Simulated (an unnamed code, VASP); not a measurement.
**Two plane-wave programs on Cs**

File INCAR:

```
SYSTEM = Cs
PREC = Accurate
ENCUT = 520
EDIFF = 1E-7
ISMEAR = -1
SIGMA = 0.1
LREAL = .FALSE.
LASPH = .TRUE.
NELM = 100
ALGO = Normal
ISIF = 2
LWAVE = .FALSE.
LCHARG = .FALSE.
GGA = CA
NBANDS = 10
```

The input KPOINTS:

```
Automatic mesh
0
G
  9 9 9
  0 0 0
```

POSCAR

```
Cs
1.0
    0.0000000000      3.5367507290      3.5367507290
    3.5367507290      0.0000000000      3.5367507290
    3.5367507290      3.5367507290      0.0000000000
Cs
1
Direct
    0.0000000000      0.0000000000      0.0000000000
```

Input for the unnamed code:

```yaml
crystal:
  lattice:
    - [0.0, 3.536750729, 3.536750729]
    - [3.536750729, 0.0, 3.536750729]
    - [3.536750729, 3.536750729, 0.0]
  atoms:
    - { symbol: Cs, position: [0.0, 0.0, 0.0] }
hamiltonian:
  xc: lda
  pseudopotentials:
    kind: paw
    paw:
      Cs: "pseudopotentials/Cs.paw"
basis:
  ecutwfc: 420
  fft_grid_basis: typed
kpoints:
  mp_grid: { grid: [9, 9, 9], shift: [0, 0, 0] }
magnetization:
  spin_polarized: false
scf:
  occupations: { method: fermi_dirac, width: 0.1 }
  lower_state_search: "off"
output:
  stress: true
```

Alike in both runs: task single point; functional LDA; k mesh 9 × 9 × 9; occupations fermi-dirac, width 0.1 eV; no spin polarisation.

|  | VASP | unnamed code |
| --- | --- | --- |
| version | VASP 6.6.1 | unnamed code |
| potentials or method | VASP PAW LDA potentials, release 64 (Cs_sv), cutoff 520 eV | plane waves (420 eV) with PAW, scalar-relativistic |
| valence electrons in the cell | 9 | 9 |

```tsv
	VASP	unnamed code	unnamed code less VASP
pressure (GPa)	0.2	0.2	+0.01
```

LDA's correlation is that of Perdew and Zunger in VASP and of Perdew and Wang (1992) in the unnamed code.

Neither program's run includes spin-orbit coupling.
